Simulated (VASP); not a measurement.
# ZrB (Fm-3m) in VASP: settings compared, part 2 of 2

VASP 6.6.1. Earlier steps stand in the parts before.

## 3. Relaxation of cell and atoms, PBE+D4

Input file INCAR:

```
SYSTEM = ZrB
  PREC = Accurate
  ENCUT = 500
  EDIFF = 1E-7
  ISMEAR = -1
  SIGMA = 0.1
  LREAL = .FALSE.
  LASPH = .TRUE.
  NELM = 120
  ALGO = Normal
  ISIF = 3
  LWAVE = .FALSE.
  LCHARG = .FALSE.
  GGA = PE
  IVDW = 13
  IBRION = 2
  NSW = 50
  EDIFFG = -0.01
  GGA_COMPAT = .FALSE.
  NELMIN = 4
```

Input file KPOINTS:

```
Automatic mesh
0
G
  8 8 8
  0 0 0
```

Input file POSCAR:

```
ZrB
1.0
    0.0000000000      2.4563210000      2.4563210000
    2.4563210000      0.0000000000      2.4563210000
    2.4563210000      2.4563210000      0.0000000000
Zr B
1 1
Direct
    0.5000000000      0.5000000000      0.5000000000
    0.0000000000      0.0000000000      0.0000000000
```

Potentials or basis: VASP PAW PBE potentials, release 64 (Zr_sv, B).

Run with:

```
> cat potpaw_PBE.64/Zr_sv/POTCAR potpaw_PBE.64/B/POTCAR > POTCAR
> mpirun -np 1 vasp_std > vasp.out
```

OUTCAR:

```text
SYSTEM = ZrB
   PREC = Accurate
   ENCUT = 500
   EDIFF = 1E-7
   ISMEAR = -1
   LREAL = .FALSE.
   LASPH = .TRUE.
   NELM = 120
   ISIF = 3
   GGA = PE
   IVDW = 13
   IBRION = 2
   NSW = 50
   EDIFFG = -0.01
   NELMIN = 4

 ion  position               nearest neighbor table
   1  0.500  0.500  0.500-   2 2.46   2 2.46   2 2.46   2 2.46   2 2.46   2 2.46
   2  0.000  0.000  0.000-   1 2.46   1 2.46   1 2.46   1 2.46   1 2.46   1 2.46

  LATTYP: Found a face centered cubic cell.
 ALAT       =     4.9126420000

  Lattice vectors:

 A1 = (   0.0000000000,   2.4563210000,   2.4563210000)
 A2 = (   2.4563210000,   0.0000000000,   2.4563210000)
 A3 = (   2.4563210000,   2.4563210000,   0.0000000000)

Analysis of symmetry for initial positions (statically):
=====================================================================
 Subroutine PRICEL returns:
 Original cell was already a primitive cell.

 Routine SETGRP: Setting up the symmetry group for a
 face centered cubic supercell.

 Subroutine GETGRP returns: Found 48 space group operations
 (whereof 48 operations were pure point group operations)
 out of a pool of 48 trial point group operations.

The static configuration has the point symmetry O_h .

Analysis of symmetry for dynamics (positions and initial velocities):
=====================================================================
 Subroutine PRICEL returns:
 Original cell was already a primitive cell.

[... 153 lines left out ...]
  ---------------------------------------------------
  free energy    TOTEN  =       -16.01915773 eV

  energy without entropy =      -15.97682689  energy(sigma->0) =      -15.99799231

------------------------ aborting loop because EDIFF is reached ----------------------------------------

  DFT-D4 for vdW energy calculation

  Edisp (eV):   -0.52922
[... 71 lines left out ...]
--------------------------------------- Ionic step        3  -------------------------------------------

 number of electron      15.0000000 magnetization

 Free energy of the ion-electron system (eV)
  ---------------------------------------------------
  ext. energy  EPLUGINS =         0.00000000
  ---------------------------------------------------
  free energy    TOTEN  =       -16.01310702 eV

  energy without entropy =      -15.97159993  energy(sigma->0) =      -15.99235348

 E-fermi :   7.6565     XC(G=0): -11.5609

 val. band max:        7.5985847461   @ k =   0.5000   0.2500   0.0000
 cond. band min:       7.6965797372   @ k =   0.3750   0.2500   0.1250
 fundamental gap:      0.0979949911
 Fermi energy:         7.6564912965

 k-point     1 :       0.0000    0.0000    0.0000
  band No.  band energies     occupation
      1     -39.7707      2.00000
      2     -17.5901      2.00000
      3     -17.5901      2.00000
      4     -17.5901      2.00000
      5      -0.4508      2.00000
      6       9.3954      0.00000
      7       9.3954      0.00000
      8       9.3954      0.00000
      9      10.8311      0.00000
     10      10.8311      0.00000
     11      11.1002      0.00000
[... 309 lines left out ...]
 k-point    24 :      -0.3750    0.2500    0.1250
  band No.  band energies     occupation
      1     -39.6970      2.00000
      2     -18.0841      2.00000
      3     -17.8042      2.00000
      4     -17.7012      2.00000
      5       2.7994      2.00000
      6       4.7760      2.00000
      7       6.6177      1.99994
      8       6.9598      1.99812
      9      12.0167      0.00000
     10      12.1006      0.00000
     11      13.4846      0.00000

 [... further k-points ...]

------------------------ aborting loop because EDIFF is reached ----------------------------------------

  DFT-D4 for vdW energy calculation

  Edisp (eV):   -0.54390
[... 25 lines left out ...]
  FREE ENERGIE OF THE ION-ELECTRON SYSTEM (eV)
  ---------------------------------------------------
  free  energy   TOTEN  =       -16.5570096067 eV

  energy  without entropy=      -16.5155025158  energy(sigma->0) =      -16.53625606

 reached required accuracy - stopping structural energy minimisation
```

CONTCAR:

```text
ZrB
   1.00000000000000
     0.0000000000000000    2.4366602949722220    2.4366602949722220
     2.4366602949722220   -0.0000000000000000    2.4366602949722220
     2.4366602949722220    2.4366602949722220    0.0000000000000000
  Zr              B
     1     1
Direct
     0.5000000000000000    0.5000000000000000    0.5000000000000000
     0.0000000000000000    0.0000000000000000    0.0000000000000000

  0.00000000E+00  0.00000000E+00  0.00000000E+00
  0.00000000E+00  0.00000000E+00  0.00000000E+00
```

Run time: 35 s. Hardware: 1 thread of Intel Xeon 8481C, shared host; peak memory 0.16 GiB.

What came out:

```
Free energy                           : -16.5570 eV
Relaxed volume                        : 14.47 Å³/atom
Relaxed cell                          : a = 3.446 Å, b = 3.446 Å, c = 3.446 Å, α = 60.00°, β = 60.00°, γ = 60.00°
Space group after relaxing (to 0.1 Å) : Fm-3m (No. 225)
Energy gained by relaxing             : 4.3 meV/atom
Ionic steps                           : 3
Pressure after relaxing               : 0.0 GPa
Band gap on the k mesh                : zero (an odd number of electrons rules out a gap without spin polarisation)
Dispersion energy per atom            : -0.272 eV
```

The path:
```tsv
step	energy change (eV)	largest force (eV/Å)	pressure (GPa)	volume (Å³)
1	0.0000	0.0000	-3.82	29.64
2	0.0027	0.0000	4.78	28.15
3	-0.0086	0.0000	-0.01	28.93
```

Final structure:
```
CELL_PARAMETERS angstrom
0.00000 2.43666 2.43666
2.43666 0.00000 2.43666
2.43666 2.43666 0.00000
ATOMIC_POSITIONS crystal
Zr 0.50000 0.50000 0.50000
B 0.00000 0.00000 0.00000
```

Caveat: an odd number of electrons without spin polarisation forces a metal; a magnetic or distorted state may lie lower.

## 4. Single point, PBE+D4

This run uses another cell than the first one, of 14.46 Å³/atom.

Input file INCAR:

```
SYSTEM = ZrB
PREC = Accurate ; ENCUT = 500
EDIFF = 1E-6 ; ISMEAR = -1
SIGMA = 0.1 ; LREAL = .False.
LASPH = .True. ; NELM = 120
ALGO = Normal ; ISIF = 2
LWAVE = .False. ; LCHARG = .False.
GGA = PE ; IVDW = 13
NBANDS = 14 ; GGA_COMPAT = .False.
```

Input file KPOINTS:

```
Automatic mesh
0
Gamma
  8 8 8
  0 0 0
```

Input file POSCAR:

```
ZrB
1.0
    0.0000000000      2.4360065261      2.4360065261
    2.4360065261      0.0000000000      2.4360065261
    2.4360065261      2.4360065261      0.0000000000
Zr B
1 1
Direct
    0.5000000000      0.5000000000      0.5000000000
    0.0000000000      0.0000000000      0.0000000000
```

Run with:

```
> cat potpaw_PBE.64/Zr_sv/POTCAR potpaw_PBE.64/B/POTCAR > POTCAR
> mpirun -np 1 vasp_std > vasp.out
```

Wall time 17 s (1 thread of Intel Xeon 8481C, shared host); peak memory 0.16 GiB.

It converged, with:

- Free energy: -16.5566 eV
- Pressure: 0.1 GPa
- Band gap on the k mesh: zero (an odd number of electrons rules out a gap without spin polarisation)
- Dispersion energy per atom: -0.272 eV

Levels at points of the mesh, in eV from the Fermi level:
| k point | band 4 | band 5 | band 6 | band 7 | band 8 | band 9 | band 10 | band 11 | band 12 | band 13 |
| --- | --- | --- | --- | --- | --- | --- | --- | --- | --- | --- |
| (0.00, 0.00, 0.00) | -25.24 | -8.11 | 1.74 | 1.74 | 1.74 | 3.18 | 3.18 | 3.45 | 3.45 | 3.45 |
| (0.50, 0.00, 0.00) | -25.30 | -4.16 | -3.88 | -1.21 | -1.21 | 4.90 | 4.90 | 6.20 | 7.56 | 11.50 |
| (0.50, 0.50, 0.00) | -25.45 | -6.18 | -0.84 | -0.77 | 2.07 | 2.07 | 4.63 | 5.83 | 5.83 | 8.79 |

Caveat: an odd number of electrons without spin polarisation forces a metal; a magnetic or distorted state may lie lower.

## 5. The runs side by side

```csv
task,level,potentials or basis,cell,gap on the mesh (eV),pressure (GPa),relaxed volume (Å³/atom)
relaxation of cell and atoms,LDA,"VASP PAW LDA potentials, release 64 (Zr_sv, B)","relaxed from a = 3.474 Å, angles 60.0°, 2 atoms",none,-0.1,14.14
relaxation of cell and atoms,PBE+D4,"VASP PAW PBE potentials, release 64 (Zr_sv, B)","relaxed from a = 3.474 Å, angles 60.0°, 2 atoms",none,0.0,14.47
single point,PBE+D4,"VASP PAW PBE potentials, release 64 (Zr_sv, B)","a = 3.445 Å, angles 60.0°, 2 atoms",none,0.1,-
```

Alike in all rows: no spin polarisation; k mesh 8 × 8 × 8; cutoff (eV) 500; smearing fermi-dirac 0.1 eV.

Caveats: an odd number of electrons without spin polarisation forces a metal; a magnetic or distorted state may lie lower.

Absolute energies hang on the potentials; compare differences alone.

The gap in the log of VASP goes by the Fermi energy; the results here count the filled bands.